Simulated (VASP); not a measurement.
# Sr2Rh (Fm-3m) in VASP: further runs, part 2 of 2

VASP 6.6.1.

### Step 3. Electric field gradients, LDA (31.47 Å³/atom)

This run uses another cell than the first one, of 31.47 Å³/atom.

Input file INCAR:

```
SYSTEM = Sr2Rh
ALGO     = Normal         ! electronic algorithm
EDIFF    = 1E-8           ! SCF threshold, eV
ENCUT    = 520            ! plane-wave cutoff, eV
ISIF     = 2              ! what is computed and relaxed
ISMEAR   = -1             ! smearing method
LASPH    = .TRUE.         ! aspherical terms in the spheres
LCHARG   = .FALSE.        ! write CHGCAR
LEFG     = .TRUE.       
LREAL    = .FALSE.        ! projectors in reciprocal space
LWAVE    = .FALSE.        ! write WAVECAR
NBANDS   = 24             ! bands
NELM     = 80             ! most SCF steps
PREC     = Accurate       ! precision mode
SIGMA    = 0.05           ! smearing width, eV
```

Input file KPOINTS:

```
k-points
0
G
  10 10 10
  0 0 0
```

Input file POSCAR:

```
Sr2Rh
1.0
    0.0000000000      3.6140742540      3.6140742540
    3.6140742540      0.0000000000      3.6140742540
    3.6140742540      3.6140742540      0.0000000000
Sr Rh
2 1
Direct
    0.7500000000      0.7500000000      0.7500000000
    0.2500000000      0.2500000000      0.2500000000
    0.0000000000      0.0000000000      0.0000000000
```

Potentials or basis: VASP PAW LDA potentials, release 64 (Sr_sv, Rh_pv).

Command:

```
$ cat potpaw_LDA.64/Sr_sv/POTCAR potpaw_LDA.64/Rh_pv/POTCAR > POTCAR
$ mpirun -np 1 vasp_std > vasp.out
```

OUTCAR:

```text
SYSTEM = Sr2Rh
   EDIFF = 1E-8
   ENCUT = 520
   ISIF = 2
   ISMEAR = -1
   LASPH = .TRUE.
   LREAL = .FALSE.
   NELM = 80
   PREC = Accurate

 ion  position               nearest neighbor table
   1  0.750  0.750  0.750-   3 3.13   3 3.13   3 3.13   3 3.13   2 3.61   2 3.61   2 3.61   2 3.61
                             2 3.61   2 3.61
   2  0.250  0.250  0.250-   3 3.13   3 3.13   3 3.13   3 3.13   1 3.61   1 3.61   1 3.61   1 3.61
                             1 3.61   1 3.61
   3  0.000  0.000  0.000-   1 3.13   1 3.13   1 3.13   1 3.13   2 3.13   2 3.13   2 3.13   2 3.13

  LATTYP: Found a face centered cubic cell.
 ALAT       =     7.2281485080

  Lattice vectors:

 A1 = (   0.0000000000,   3.6140742540,   3.6140742540)
 A2 = (   3.6140742540,   0.0000000000,   3.6140742540)
 A3 = (   3.6140742540,   3.6140742540,   0.0000000000)

Analysis of symmetry for initial positions (statically):
=====================================================================
 Subroutine PRICEL returns:
[... 848 lines left out ...]

 POSITION                                       TOTAL-FORCE (eV/Angst)
 -----------------------------------------------------------------------------------
      5.42111      5.42111      5.42111         0.000000      0.000000      0.000000
      1.80704      1.80704      1.80704        -0.000000     -0.000000     -0.000000
      0.00000      0.00000      0.00000        -0.000000      0.000000      0.000000
 -----------------------------------------------------------------------------------
    total drift:                               -0.000000      0.000000      0.000000

  FREE ENERGIE OF THE ION-ELECTRON SYSTEM (eV)
  ---------------------------------------------------
  free  energy   TOTEN  =       -12.7928876866 eV

  energy  without entropy=      -12.7692846895  energy(sigma->0) =      -12.78108619

 Electric field gradients (V/A^2)
---------------------------------------------------------------------
 ion       V_xx      V_yy      V_zz      V_xy      V_xz      V_yz
---------------------------------------------------------------------
   1      -0.000    -0.000     0.000     0.000     0.000     0.000
   2       0.000    -0.000    -0.000     0.000     0.000     0.000
   3      -0.000     0.000     0.000    -0.001    -0.001    -0.001
---------------------------------------------------------------------

 Electric field gradients after diagonalization (V/A^2)
 (convention: |V_zz| > |V_xx| > |V_yy|)
----------------------------------------------------------------------
 ion       V_xx      V_yy      V_zz     asymmetry (V_yy - V_xx)/ V_zz
----------------------------------------------------------------------
   1      -0.000    -0.000     0.000       0.000
   2      -0.000    -0.000     0.000       0.000
   3       0.001     0.001    -0.002       0.000
----------------------------------------------------------------------

           NMR quadrupolar parameters

 Cq : quadrupolar parameter    Cq=e*Q*V_zz/h
 eta: asymmetry parameters     (V_yy - V_xx)/ V_zz
 Q  : nuclear electric quadrupole moment in mb (millibarn)
----------------------------------------------------------------------
 ion       Cq(MHz)       eta       Q (mb)
----------------------------------------------------------------------
   1       0.000       0.000       1.000
   2       0.000       0.000       1.000
   3      -0.000       0.000       1.000
----------------------------------------------------------------------
```

Run time: 3.5 min. Hardware: 1 thread of Intel Xeon 8481C, shared host; peak memory 0.26 GiB.

Results:

```
Free energy                             : -12.7929 eV
Pressure                                : -2.0 GPa
Band gap on the k mesh                  : zero (an odd number of electrons rules out a gap without spin polarisation)
Largest electric field gradient by atom : under 0.05 V/Å² on every atom
```

Levels at points of the mesh, in eV from the Fermi level:
```csv
k point,band 15,band 16,band 17,band 18,band 19,band 20,band 21,band 22
"(0.00, 0.00, 0.00)",-1.07,-1.07,-1.07,0.63,0.63,0.63,2.70,2.70
"(0.50, 0.00, 0.00)",-1.25,-1.21,-1.21,-0.77,1.86,1.86,3.47,3.47
"(0.50, 0.50, 0.00)",-1.22,-1.02,-1.02,-0.91,1.70,2.06,2.90,2.90
```

### Step 4. Electric field gradients, LDA (34.39 Å³/atom)

This run uses another cell than the first one, of 34.39 Å³/atom.

Input file INCAR:

```
PREC = Accurate ; ENCUT = 520
EDIFF = 1E-8 ; ISMEAR = -1
SIGMA = 0.05 ; LREAL = False
LASPH = True ; NELM = 60
ALGO = Normal ; ISIF = 2
LWAVE = False ; LCHARG = False
GGA = CA ; LEFG = True
NBANDS = 24
```

Input file KPOINTS:

```
Automatic mesh
0
Gamma
  10 10 10
```

Input file POSCAR:

```
Sr2Rh
1.0
    0.0000000000      3.7225606442      3.7225606442
    3.7225606442      0.0000000000      3.7225606442
    3.7225606442      3.7225606442      0.0000000000
Sr Rh
2 1
Direct
    0.7500000000      0.7500000000      0.7500000000
    0.2500000000      0.2500000000      0.2500000000
    0.0000000000      0.0000000000      0.0000000000
```

Potentials or basis: VASP PAW LDA potentials, release 64 (Sr_sv, Rh_pv).

Command:

```
$ cat potpaw_LDA.64/Sr_sv/POTCAR potpaw_LDA.64/Rh_pv/POTCAR > POTCAR
$ mpirun -np 1 vasp_std > vasp.out
```

OUTCAR:

```text
PREC = Accurate
   ENCUT = 520
   EDIFF = 1E-8
   ISMEAR = -1
   LREAL = False
   LASPH = True
   NELM = 60
   ISIF = 2
   GGA = CA

 ion  position               nearest neighbor table
   1  0.750  0.750  0.750-   3 3.22   3 3.22   3 3.22   3 3.22   2 3.72   2 3.72   2 3.72   2 3.72
                             2 3.72   2 3.72
   2  0.250  0.250  0.250-   3 3.22   3 3.22   3 3.22   3 3.22   1 3.72   1 3.72   1 3.72   1 3.72
                             1 3.72   1 3.72
   3  0.000  0.000  0.000-   1 3.22   1 3.22   1 3.22   1 3.22   2 3.22   2 3.22   2 3.22   2 3.22

  LATTYP: Found a face centered cubic cell.
 ALAT       =     7.4451212884

  Lattice vectors:

 A1 = (   0.0000000000,   3.7225606442,   3.7225606442)
 A2 = (   3.7225606442,   0.0000000000,   3.7225606442)
 A3 = (   3.7225606442,   3.7225606442,   0.0000000000)

Analysis of symmetry for initial positions (statically):
=====================================================================
 Subroutine PRICEL returns:
 Original cell was already a primitive cell.

[... 847 lines left out ...]
 -----------------------------------------------------------------------------------
      5.58384      5.58384      5.58384         0.000000      0.000000     -0.000000
      1.86128      1.86128      1.86128        -0.000000     -0.000000      0.000000
      0.00000      0.00000      0.00000         0.000000     -0.000000     -0.000000
 -----------------------------------------------------------------------------------
    total drift:                               -0.000000      0.000000      0.000000

  FREE ENERGIE OF THE ION-ELECTRON SYSTEM (eV)
  ---------------------------------------------------
  free  energy   TOTEN  =       -12.6166166222 eV

  energy  without entropy=      -12.5927856437  energy(sigma->0) =      -12.60470113

 Electric field gradients (V/A^2)
---------------------------------------------------------------------
 ion       V_xx      V_yy      V_zz      V_xy      V_xz      V_yz
---------------------------------------------------------------------
   1       0.000    -0.000    -0.000     0.000     0.000     0.000
   2       0.000    -0.000     0.000     0.000     0.000     0.000
   3      -0.000     0.000     0.000     0.002     0.002     0.002
---------------------------------------------------------------------

 Electric field gradients after diagonalization (V/A^2)
 (convention: |V_zz| > |V_xx| > |V_yy|)
----------------------------------------------------------------------
 ion       V_xx      V_yy      V_zz     asymmetry (V_yy - V_xx)/ V_zz
----------------------------------------------------------------------
   1      -0.000    -0.000     0.000       0.000
   2      -0.000    -0.000     0.000       0.000
   3      -0.002    -0.002     0.003       0.000
----------------------------------------------------------------------

           NMR quadrupolar parameters

 Cq : quadrupolar parameter    Cq=e*Q*V_zz/h
 eta: asymmetry parameters     (V_yy - V_xx)/ V_zz
 Q  : nuclear electric quadrupole moment in mb (millibarn)
----------------------------------------------------------------------
 ion       Cq(MHz)       eta       Q (mb)
----------------------------------------------------------------------
   1       0.000       0.000       1.000
   2       0.000       0.000       1.000
   3       0.000       0.000       1.000
----------------------------------------------------------------------
```

stdout:

```text
POSCAR found type information on POSCAR SrRh
 POSCAR found :  2 types and       3 ions
 scaLAPACK will be used
 LDA part: xc-table for (Slater(with rela. corr.)+CA(PZ))
 , standard interpolation
 POSCAR, INCAR and KPOINTS ok, starting setup
 FFT: planning ... GRIDC
 FFT: planning ... GRID_SOFT
 FFT: planning ... GRID
 WAVECAR not read
 entering main loop
ion   1

ion   2

ion   3
```

It took 2.8 min on 1 thread of Intel Xeon 8481C, shared host; peak memory 0.28 GiB.

What came out:

- Free energy: -12.6166 eV
- Pressure: -4.3 GPa
- Band gap on the k mesh: zero (an odd number of electrons rules out a gap without spin polarisation)
- Largest electric field gradient by atom: under 0.05 V/Å² on every atom

Caveat: the cell stands under tension.

### Step 5. Summary

| cell | gap on the mesh (eV) | pressure (GPa) |
| --- | --- | --- |
| a = 5.059 Å, angles 60.0°, 3 atoms | none | -1.0 |
| a = 5.111 Å, angles 60.0°, 3 atoms | none | -2.0 |
| a = 5.264 Å, angles 60.0°, 3 atoms | none | -4.3 |

Alike in all rows: task electric field gradients; level LDA; potentials or basis VASP PAW LDA potentials, release 64 (Sr_sv, Rh_pv); no spin polarisation; k mesh 10 × 10 × 10; cutoff (eV) 520; smearing fermi-dirac 0.05 eV.

Caveats: the cell stands under tension (at least some runs).

Total energies depend on the potentials used, so only differences within one code and one set of settings carry meaning.
